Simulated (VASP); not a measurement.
Here is a VASP 6.6.1 calculation.

Contents of INCAR:

```
SYSTEM = Ti4Ru
PREC = Accurate
ENCUT = 500
EDIFF = 1E-7
ISMEAR = 0
SIGMA = 0.2
LREAL = .False.
LASPH = .True.
NELM = 120
ALGO = Normal
ISIF = 3
LWAVE = .False.
LCHARG = .False.
GGA = PE
IBRION = 2
NSW = 36
EDIFFG = -0.08
GGA_COMPAT = .False.
NELMIN = 4
```

Contents of KPOINTS:

```
Automatic mesh
0
Gamma
  4 4 4
  0 0 0
```

POSCAR

```
Ti4Ru
1.0
    4.4274341700      0.0000000000      0.0000000000
   -2.2137170800      3.8342704600      0.0000000000
    0.0000000000      0.0000000000      4.1944853300
Ti Ru
4 1
Direct
    0.0000000000      0.0000000000      0.5000000000
    0.5000000000      0.0000000000      0.5000000000
    0.0000000000      0.5000000000      0.5000000000
    0.5000000000      0.5000000000      0.5000000000
    0.0000000000      0.0000000000      0.0000000000
```

Potentials or basis: VASP PAW PBE potentials, release 64 (Ti_sv, Ru_pv).

The run is started by

```sh
$ cat potpaw_PBE.64/Ti_sv/POTCAR potpaw_PBE.64/Ru_pv/POTCAR > POTCAR
$ mpirun -np 1 vasp_std > vasp.out
```

Q: Predict the space group after relaxing (to 0.1 Å).

A: P6/mmm (No. 191).

Q: Predict the relaxed cell.

A: a = 5.389 Å, b = 5.389 Å, c = 4.325 Å, α = 90.00°, β = 90.00°, γ = 120.00°.

Q: What does it give for the band gap on the k mesh?

A: Zero (bands 31 and 32 overlap by 1.44 eV).

Final structure:
```
Ti Ru
1.0
     5.38866    0.00000    0.00000
    -2.69433    4.66672    0.00000
     0.00000    0.00000    4.32477
Ti Ru
4 1
Cartesian
  -2.6943 4.6667 2.1624
  2.6943 0.0000 2.1624
  -1.3472 2.3334 2.1624
  1.3472 2.3334 2.1624
  -2.6943 4.6667 0.0000
```

Caveat: the k points lie up to 0.36 Å⁻¹ apart in the final cell, too coarse for converged energies and pressures of a metal.

Time and hardware: the PBE cell relaxation behind this (5 atoms in its input) took 3.3 min (wall time) on one MPI rank of Intel Xeon 8481C. The host was shared, so the time is rough.
